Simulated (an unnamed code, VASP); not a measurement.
**Two plane-wave programs on GeSe**

Contents of INCAR:

```
SYSTEM = GeSe
  ALGO = Normal
  DIPOL = 0.5 0.5 0.395
  EDIFF = 1E-6
  ENCUT = 410
  GGA = PE
  GGA_COMPAT = .False.
  IDIPOL = 3
  ISIF = 2
  ISMEAR = 0
  IVDW = 12
  LASPH = .True.
  LCHARG = .True.
  LDIPOL = .True.
  LELF = .True.
  LREAL = .False.
  LVACPOTAV = .True.
  LVHAR = .True.
  LWAVE = .False.
  NBANDS = 50
  NELM = 120
  NELMDL = -8
  PREC = Accurate
  SIGMA = 0.05
```

The input KPOINTS:

```
k-points
0
Gamma
  7 6 1
  0 0 0
```

POSCAR

```
GeSe
1.0
    3.9628572741      0.0000000000      0.0000000000
    0.0000000000      4.2334888656      0.0000000000
    0.0000000000      0.0000000000     22.7020379072
Ge Se
4 4
Direct
    0.7500000000      0.5989649146      0.2021365043
    0.2500000000      0.0989649146      0.3088757230
    1.6250000000      1.4989649146      0.4801300033
    1.1250000000      0.9989649146      0.5868692220
    0.2500000000      0.0174857244      0.1982200901
    0.7500000000      0.5174857244      0.3127921371
    1.1250000000      0.9174857244      0.4762135892
    1.6250000000      1.4174857244      0.5907856362
```

Input for the unnamed code:

```yaml
crystal:
  lattice:
    - [3.9628572741, 0.0, 0.0]
    - [0.0, 4.2334888656, 0.0]
    - [0.0, 0.0, 22.7020379072]
  atoms:
    - { symbol: Ge, position: [0.75, 0.5989649146, 0.2021365043] }
    - { symbol: Se, position: [0.25, 0.0174857244, 0.1982200901] }
    - { symbol: Se, position: [0.75, 0.5174857244, 0.3127921371] }
    - { symbol: Ge, position: [0.25, 0.0989649146, 0.308875723] }
    - { symbol: Ge, position: [1.625, 1.4989649146, 0.4801300033] }
    - { symbol: Se, position: [1.125, 0.9174857244, 0.4762135892] }
    - { symbol: Se, position: [1.625, 1.4174857244, 0.5907856362] }
    - { symbol: Ge, position: [1.125, 0.9989649146, 0.586869222] }
basis:
  ecutwfc: 420
kpoints:
  mp_grid: { grid: [7, 6, 1] }
hamiltonian:
  xc: pbe
  pseudopotentials: { kind: paw, paw: { folder: soft_1 } }
  dispersion: d3bj
scf:
  occupations: { method: gaussian, width: 0.05 }
output:
  forces: true
  eigenvalues: true
efield:
  axis: 3
  dipole_correction: true
  ramp_width: 0.04
```

Alike in both runs: task single point; functional PBE; dispersion D3(BJ); k mesh 7 × 6 × 1; occupations gaussian, width 0.05 eV; no spin polarisation.

```csv
,VASP,unnamed code
version,VASP 6.6.1,unnamed code
potentials or method,"VASP PAW PBE potentials, release 64 (Ge_d, Se)","scalar-relativistic, plane waves, PAW"
plane-wave cutoff (eV),410,420
valence electrons in the cell,80,120
```

VASP gave:

* gap on the k mesh at the Fermi level (eV): 1.24
* least direct gap on the mesh (eV): 1.54
* rms of the force components (eV/Å): 0.075

What did the unnamed code give for the same quantities?

gap on the k mesh at the Fermi level (eV): 1.24; least direct gap on the mesh (eV): 1.54; rms of the force components (eV/Å): 0.068.

VASP's potentials hold 80 valence electrons a cell and the unnamed code's 120, so a difference there can come from the potentials and not from the codes. The unnamed code's warnings: dispersion switch in reach.

Cost of the runs:

- unnamed code: 11 s of wall time on 2 threads of an AMD EPYC 9R45 (Zen 5), started by `dft run input.yaml --threads 2 --pin off --max-ram 6144MiB --backend cpu --events-out ev --progress --plain --runs-dir out`.

Each time is that of a single run on a shared host, so it is rough. A time includes anything else that the run computed. The unnamed code was a development build.
